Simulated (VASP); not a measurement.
# ZrS2 in VASP: a series of runs

Runs on ZrS2. Level: PBE+D3(BJ). Tasks: single point.

All numbers are computed with VASP 6.6.1; they aren't measurements. Logs are shortened: lines on timing, memory, paths and dates and some standing lists are left out, and cuts for length are marked.

### Step 1. The cell of the first run

The cell holds a slab with vacuum, 3 atoms: a = 3.588 Å, b = 3.588 Å, c = 32.000 Å, α = 90.00°, β = 90.00°, γ = 120.00°.

### Step 2. Single point, PBE+D3(BJ)

File INCAR:

```
SYSTEM = ZrS2
PREC = Accurate
ENCUT = 400
EDIFF = 1E-6
ISMEAR = 0
SIGMA = 0.02
LREAL = .False.
LASPH = .True.
NELM = 120
ALGO = Normal
ISIF = 2
LWAVE = .False.
LCHARG = .False.
LDIPOL = .True.
IDIPOL = 3
DIPOL = 0.5 0.5 0.500
GGA = PE
IVDW = 12
NBANDS = 19
GGA_COMPAT = .False.
NELMDL = -8
```

File KPOINTS:

```
regular mesh
0
Gamma
  9 9 1
  0 0 0
```

File POSCAR:

```
ZrS2
1.0
    3.5880000000      0.0000000000      0.0000000000
   -1.7940000000      3.1072991488      0.0000000000
    0.0000000000      0.0000000000     32.0000000000
Zr S
1 2
Direct
    0.0000000000      0.0000000000      0.5000000000
    0.3333333333      0.6666666667      0.5455781250
    0.6666666667      0.3333333333      0.4544218750
```

Potentials or basis: VASP PAW PBE potentials, release 64 (Zr_sv, S).

Launch:

```
> cat potpaw_PBE.64/Zr_sv/POTCAR potpaw_PBE.64/S/POTCAR > POTCAR
> mpirun -np 1 vasp_std > vasp.out
```

OUTCAR:

```text
SYSTEM = ZrS2
   PREC = Accurate
   ENCUT = 400
   EDIFF = 1E-6
   ISMEAR = 0
   LREAL = .False.
   LASPH = .True.
   NELM = 120
   ISIF = 2
   GGA = PE
   IVDW = 12
   NELMDL = -8
 IVDW          = 12

 ion  position               nearest neighbor table
   1  0.000  0.000  0.500-   2 2.53   3 2.53   3 2.53   2 2.53   3 2.53   2 2.53
   2  0.333  0.667  0.546-   1 2.53   1 2.53   1 2.53
   3  0.667  0.333  0.454-   1 2.53   1 2.53   1 2.53

  LATTYP: Found a hexagonal cell.
 ALAT       =     3.5880000000
 C/A-ratio  =     8.9186176143

  Lattice vectors:

 A1 = (   3.5880000000,   0.0000000000,   0.0000000000)
 A2 = (  -1.7940000000,   3.1072991488,   0.0000000000)
 A3 = (   0.0000000000,   0.0000000000,  32.0000000000)

Analysis of symmetry for initial positions (statically):
=====================================================================
 Subroutine PRICEL returns:
 Original cell was already a primitive cell.

 Routine SETGRP: Setting up the symmetry group for a
 hexagonal supercell.

 Subroutine GETGRP returns: Found 12 space group operations
 (whereof 12 operations were pure point group operations)
 out of a pool of 24 trial point group operations.

The static configuration has the point symmetry D_3d.

Analysis of symmetry for dynamics (positions and initial velocities):
=====================================================================
 Subroutine PRICEL returns:
 Original cell was already a primitive cell.

 Routine SETGRP: Setting up the symmetry group for a
 hexagonal supercell.

 Subroutine GETGRP returns: Found 12 space group operations
 (whereof 12 operations were pure point group operations)
 out of a pool of 24 trial point group operations.

The dynamic configuration has the point symmetry D_3d.

 Subroutine INISYM returns: Found 12 space group operations
 (whereof 12 operations are pure point group operations),
 and found     1 'primitive' translations

----------------------------------------------------------------------------------------

                                     Primitive cell

  volume of cell :     356.7677

  direct lattice vectors                    reciprocal lattice vectors
     3.588000000  0.000000000  0.000000000     0.278706800  0.160911446  0.000000000
    -1.794000000  3.107299149  0.000000000     0.000000000  0.321822893  0.000000000
     0.000000000  0.000000000 32.000000000     0.000000000  0.000000000  0.031250000

  length of vectors
     3.588000000  3.588000000 32.000000000     0.321822893  0.321822893  0.031250000

  position of ions in fractional coordinates (direct lattice)
     0.000000000  0.000000000  0.500000000
     0.333333333  0.666666667  0.545578125
     0.666666667  0.333333333  0.454421875

  ion indices of the primitive-cell ions
   primitive index   ion index
                 1           1
                 2           2
                 3           3

----------------------------------------------------------------------------------------

 KPOINTS: regular mesh

Automatic generation of k-mesh.
 Grid dimensions read from file:
 generate k-points for:    9    9    1

 Generating k-lattice:

  Cartesian coordinates                     Fractional coordinates (reciprocal lattice)
     0.030967422  0.017879050  0.000000000     0.111111111  0.000000000  0.000000000
     0.000000000  0.035758099  0.000000000     0.000000000  0.111111111  0.000000000
     0.000000000  0.000000000  0.031250000     0.000000000  0.000000000  1.000000000

  Length of vectors
     0.035758099  0.035758099  0.031250000

  Shift w.r.t. Gamma in fractional coordinates (k-lattice)
     0.000000000  0.000000000  0.000000000

 Subroutine IBZKPT returns following result:
 ===========================================

 Found     12 irreducible k-points:

 Following reciprocal coordinates:
            Coordinates               Weight
  0.000000  0.000000  0.000000      1.000000
  0.111111 -0.000000  0.000000      6.000000
  0.222222  0.000000  0.000000      6.000000
  0.333333  0.000000  0.000000      6.000000
  0.444444  0.000000  0.000000      6.000000
  0.111111  0.111111  0.000000      6.000000
  0.222222  0.111111  0.000000     12.000000
  0.333333  0.111111  0.000000     12.000000
  0.444444  0.111111  0.000000      6.000000
  0.222222  0.222222  0.000000      6.000000
  0.333333  0.222222  0.000000     12.000000
  0.333333  0.333333  0.000000      2.000000
   k-points           NKPTS =     12   k-points in BZ     NKDIM =     12   number of bands    NBANDS=     19
   number of dos      NEDOS =    301   number of ions     NIONS =      3
   total plane-waves  NPLWV = 120960
   dimension x,y,z NGX =    24 NGY =   24 NGZ =  210
   dimension x,y,z NGXF=    48 NGYF=   48 NGZF=  420
   ions per type =               1   2
   NGX,Y,Z   is equivalent  to a cutoff of  11.12, 11.12, 10.91 a.u.
   NGXF,Y,Z  is equivalent  to a cutoff of  22.24, 22.24, 21.82 a.u.
 SYSTEM =  ZrS2
   PREC   = accura    normal or accurate (medium, high low for compatibility)
   ISTART =      0    job   : 0-new  1-cont  2-samecut
   ICHARG =      2    charge: 1-file 2-atom 10-const
   ISPIN  =      1    spin polarized calculation?
   LNONCOLLINEAR =      F non collinear calculations
   LSORBIT =      F    spin-orbit coupling
   LASPH  =      T    aspherical Exc in radial PAW
   ENCUT  =  400.0 eV  29.40 Ry    5.42 a.u.   5.85  5.85 52.18*2*pi/ulx,y,z
   NELM   =    120;   NELMIN=  2; NELMDL= -8     # of ELM steps
   EDIFF  = 0.1E-05   stopping-criterion for ELM
   LREAL  =      F    real-space projection
   EDIFFG = 0.1E-04   stopping-criterion for IOM
   NSW    =      0    number of steps for IOM
   IBRION =     -1    ionic relax: 0-MD 1-quasi-New 2-CG
   NFREE  =      0    steps in history (QN), initial steepest desc. (CG)
   ISIF   =      2    stress and relaxation
   ISYM   =      2    0-nonsym 1-usesym 2-fastsym
   POTIM  = 0.5000    time-step for ionic-motion
   TEBEG  =    0.0;   TEEND  =   0.0 temperature during run
   PSTRESS=    0.0 pullay stress
   NELECT =      24.0000    total number of electrons
   NUPDOWN=      -1.0000    fix difference up-down
   EMIN   =  10.00;   EMAX   =-10.00  energy-range for DOS
   EFERMI =   0.00;   METHOD = LEGACY
   ISMEAR =     0;   SIGMA  =   0.02  broadening in eV -4-tet -1-fermi 0-gaus
   EFERMI_NEDOS =   21; number of points for ismear=-14 and -15
   IALGO  =     38    algorithm
   IMIX   =      4    mixing-type and parameters
     AMIX     =   0.40;   BMIX     =  1.00
     AMIX_MAG =   1.60;   BMIX_MAG =  1.00
  volume/ion in A,a.u.               =     118.92       802.53
  Fermi-wavevector in a.u.,A,eV,Ry     =   0.665810  1.258198  6.031497  0.443302
  Thomas-Fermi vector in A             =   1.739919
   LORBIT       =      0    0 simple, 1 ext, 2 COOP (PROOUT), +10 PAW based schemes
   GGA     = PE    functional components
   LHFCALC =     F    Hartree Fock is set to
   AEXX    =    0.0000 exact exchange contribution
   IVDW    =    12    specifies the selected vdW correction
   LEPSILON=     F    determine dielectric tensor
   LRPA    =     F    only Hartree local field effects (RPA)
 non-spin polarized calculation
 Gauss-broadening in eV      SIGMA  =   0.02
  energy-cutoff  :      400.00
  volume of cell :      356.77
 maximum number of plane-waves:      6510
 NGX is ok and might be reduce to    24
   NGX = 11   NGY = 11   NGZ =105

 number of electron      24.0000005 magnetization

 dipolmoment           0.000000      0.000000     -0.000000 electrons x Angstroem

 Free energy of the ion-electron system (eV)
  ---------------------------------------------------
  ext. energy  EPLUGINS =         0.00000000
  ---------------------------------------------------
  free energy    TOTEN  =       -21.36940862 eV

  energy without entropy =      -21.36940862  energy(sigma->0) =      -21.36940862

 E-fermi :  -4.0430     XC(G=0):  -2.1185

 val. band max:       -4.2165713452   @ k =   0.0000   0.0000   0.0000
 cond. band min:      -3.2091858567   @ k =   0.4444   0.0000   0.0000
 fundamental gap:      1.0073854885
 Fermi energy:        -4.0429901641

 k-point     1 :       0.0000    0.0000    0.0000
  band No.  band energies     occupation
      1     -52.9834      2.00000
      2     -31.0862      2.00000
      3     -30.8988      2.00000
      4     -30.8988      2.00000
      5     -16.8547      2.00000
      6     -15.6435      2.00000
[... 11 lines left out ...]
     18       1.3341      0.00000
     19       1.6715      0.00000

 k-point     2 :       0.1111   -0.0000    0.0000
  band No.  band energies     occupation
      1     -52.9804      2.00000
      2     -31.0774      2.00000
      3     -30.9387      2.00000
      4     -30.9072      2.00000
      5     -16.7172      2.00000
      6     -15.6619      2.00000
[... 11 lines left out ...]
     18       1.6644      0.00000
     19       1.9284      0.00000

 k-point     3 :       0.2222    0.0000    0.0000
  band No.  band energies     occupation
      1     -52.9727      2.00000
      2     -31.0568      2.00000
      3     -31.0365      2.00000
      4     -30.9286      2.00000
      5     -16.3623      2.00000
      6     -15.6991      2.00000
[... 11 lines left out ...]
     18       2.3454      0.00000
     19       2.5632      0.00000

 k-point     4 :       0.3333    0.0000    0.0000
  band No.  band energies     occupation
      1     -52.9640      2.00000
      2     -31.1497      2.00000
      3     -31.0283      2.00000
      4     -30.9528      2.00000
      5     -16.0244      2.00000
      6     -15.6353      2.00000
[... 11 lines left out ...]
     18       2.7558      0.00000
     19       3.3641      0.00000

 k-point     5 :       0.4444    0.0000    0.0000
  band No.  band energies     occupation
      1     -52.9583      2.00000
      2     -31.2202      2.00000
      3     -31.0115      2.00000
      4     -30.9685      2.00000
      5     -15.9693      2.00000
      6     -15.3918      2.00000
[... 11 lines left out ...]
     18       2.2997      0.00000
     19       3.0421      0.00000

 k-point     6 :       0.1111    0.1111    0.0000
  band No.  band energies     occupation
      1     -52.9750      2.00000
      2     -31.0619      2.00000
      3     -31.0048      2.00000
      4     -30.9257      2.00000
      5     -16.4680      2.00000
      6     -15.6925      2.00000
[... 11 lines left out ...]
     18       2.1724      0.00000
     19       2.3706      0.00000

 k-point     7 :       0.2222    0.1111    0.0000
  band No.  band energies     occupation
      1     -52.9668      2.00000
      2     -31.1017      2.00000
      3     -31.0377      2.00000
      4     -30.9567      2.00000
      5     -16.0835      2.00000
      6     -15.7152      2.00000
[... 11 lines left out ...]
     18       2.8890      0.00000
     19       3.1236      0.00000

 k-point     8 :       0.3333    0.1111    0.0000
  band No.  band energies     occupation
      1     -52.9596      2.00000
      2     -31.1844      2.00000
      3     -31.0163      2.00000
      4     -30.9844      2.00000
      5     -15.9050      2.00000
      6     -15.5364      2.00000
[... 11 lines left out ...]
     18       3.0222      0.00000
     19       3.5460      0.00000

 k-point     9 :       0.4444    0.1111    0.0000
  band No.  band energies     occupation
      1     -52.9567      2.00000
      2     -31.2166      2.00000
      3     -31.0073      2.00000
      4     -30.9959      2.00000
      5     -15.9046      2.00000
      6     -15.3812      2.00000
[... 11 lines left out ...]
     18       2.6654      0.00000
     19       3.4358      0.00000

 k-point    10 :       0.2222    0.2222    0.0000
  band No.  band energies     occupation
      1     -52.9601      2.00000
      2     -31.1532      2.00000
      3     -31.0225      2.00000
      4     -31.0040      2.00000
      5     -15.7452      2.00000
      6     -15.7306      2.00000
[... 11 lines left out ...]
     18       3.6126      0.00000
     19       3.7345      0.00000

 k-point    11 :       0.3333    0.2222    0.0000
  band No.  band energies     occupation
      1     -52.9557      2.00000
      2     -31.1771      2.00000
      3     -31.0522      2.00000
      4     -31.0045      2.00000
      5     -15.7424      2.00000
      6     -15.5055      2.00000
[... 11 lines left out ...]
     18       3.7467      0.00000
     19       4.2002      0.00000

 k-point    12 :       0.3333    0.3333    0.0000
  band No.  band energies     occupation
      1     -52.9542      2.00000
      2     -31.1264      2.00000
      3     -31.1264      2.00000
      4     -31.0006      2.00000
      5     -15.5861      2.00000
      6     -15.5861      2.00000
[... 11 lines left out ...]
     18       4.4176      0.00000
     19       4.8943      0.00000

------------------------ aborting loop because EDIFF is reached ----------------------------------------

 vacuum level on the upper side and lower side of the slab       (xc-potential included)        -0.007        -0.007

 Edisp (eV)   -0.76401

 E8    (eV) :    -0.3468

  FORCE on cell =-STRESS in cart. coord.  units (eV):
  Direction    XX          YY          ZZ          XY          YZ          ZX
  --------------------------------------------------------------------------------------
  -------------------------------------------------------------------------------------
  Total       1.69039     1.69039     0.97498    -0.00000     0.00000    -0.00000
  in kB       7.59121     7.59121     4.37846    -0.00000     0.00000    -0.00000
  external pressure =        6.52 kB  Pullay stress =        0.00 kB

 VOLUME and BASIS-vectors are now :
 -----------------------------------------------------------------------------
  energy-cutoff  :      400.00
  volume of cell :      356.77
      direct lattice vectors                 reciprocal lattice vectors
     3.588000000  0.000000000  0.000000000     0.278706800  0.160911446  0.000000000
    -1.794000000  3.107299149  0.000000000     0.000000000  0.321822893  0.000000000
     0.000000000  0.000000000 32.000000000     0.000000000  0.000000000  0.031250000

 POSITION                                       TOTAL-FORCE (eV/Angst)
 -----------------------------------------------------------------------------------
      0.00000      0.00000     16.00000         0.000000      0.000000      0.000000
     -0.00000      2.07153     17.45850        -0.000000      0.000000      0.350221
      1.79400      1.03577     14.54150         0.000000     -0.000000     -0.350221
 -----------------------------------------------------------------------------------
    total drift:                               -0.000000      0.000000      0.000000

  FREE ENERGIE OF THE ION-ELECTRON SYSTEM (eV)
  ---------------------------------------------------
  free  energy   TOTEN  =       -22.1334221207 eV

  energy  without entropy=      -22.1334221207  energy(sigma->0) =      -22.13342212

 vacuum level on the upper side and lower side of the slab         2.057         2.057
```

It took 74 s on 1 thread of Intel Xeon 8481C, shared host; peak memory 0.35 GiB.

Results:

```
Free energy                : -22.1334 eV
Largest force              : 0.350 eV/Å
Band gap on the k mesh     : 1.01 eV (least direct gap 1.67 eV)
Dispersion energy per atom : -0.255 eV
```

Forces in eV/Å, atoms in the order of the input:
```
Zr   0.000  0.000  0.000
S    0.000  0.000  0.350
S    0.000  0.000 -0.350
```

Levels at points of the mesh, in eV from the valence-band top:
```
           k point  band 9  band 10  band 11  band 12  band 13  band 14  band 15  band 16
(0.00, 0.00, 0.00)   -2.70    -1.03     0.00     0.00     1.67     1.67     2.52     5.32
```

### Step 3. Single point, PBE+D3(BJ)

This run uses another cell than the first one.

File INCAR:

```
PREC = Accurate ; ENCUT = 400
EDIFF = 1E-6 ; ISMEAR = 0
SIGMA = 0.02 ; LREAL = F
LASPH = T ; NELM = 120
ALGO = Normal ; ISIF = 2
LWAVE = F ; LCHARG = T
LDIPOL = T ; IDIPOL = 3
DIPOL = 0.5 0.5 0.500 ; GGA = PE
IVDW = 12 ; LELF = T
LVHAR = T ; LVACPOTAV = T
NBANDS = 19 ; GGA_COMPAT = F
NELMDL = -8
```

File KPOINTS:

```
Automatic mesh
0
Gamma
  9 9 1
```

File POSCAR:

```
ZrS2
1.0
    3.4670000000      0.0000000000      0.0000000000
   -1.7335000000      3.0025100749      0.0000000000
    0.0000000000      0.0000000000     32.0000000000
Zr S
1 2
Direct
    0.0000000000      0.0000000000      0.5000000000
    0.3333333333      0.6666666667      0.5475625000
    0.6666666667      0.3333333333      0.4524375000
```

Potentials or basis: VASP PAW PBE potentials, release 64 (Zr_sv, S).

Launch:

```
> cat potpaw_PBE.64/Zr_sv/POTCAR potpaw_PBE.64/S/POTCAR > POTCAR
> mpirun -np 1 vasp_std > vasp.out
```

It used 120 s of CPU time on 1 thread of Intel Xeon 8481C (shared host).

Results (log left out):

| Property | Result |
| --- | --- |
| Free energy | -21.9733 eV |
| Largest force | 0.258 eV/Å |
| Band gap on the k mesh | 0.50 eV (least direct gap 1.46 eV) |
| Dispersion energy per atom | -0.271 eV |

Forces on the atoms (eV/Å):
```
Zr   0.000  0.000  0.000
S    0.000  0.000  0.258
S    0.000  0.000 -0.258
```

Levels at points of the mesh, in eV from the valence-band top:
| k point | band 9 | band 10 | band 11 | band 12 | band 13 | band 14 | band 15 | band 16 |
| --- | --- | --- | --- | --- | --- | --- | --- | --- |
| (0.00, 0.00, 0.00) | -2.65 | -1.49 | 0.00 | 0.00 | 1.59 | 1.59 | 1.99 | 5.08 |

Caveat: semilocal functionals underestimate gaps, and a narrow one can read as zero.

[end of part 1 of 2]
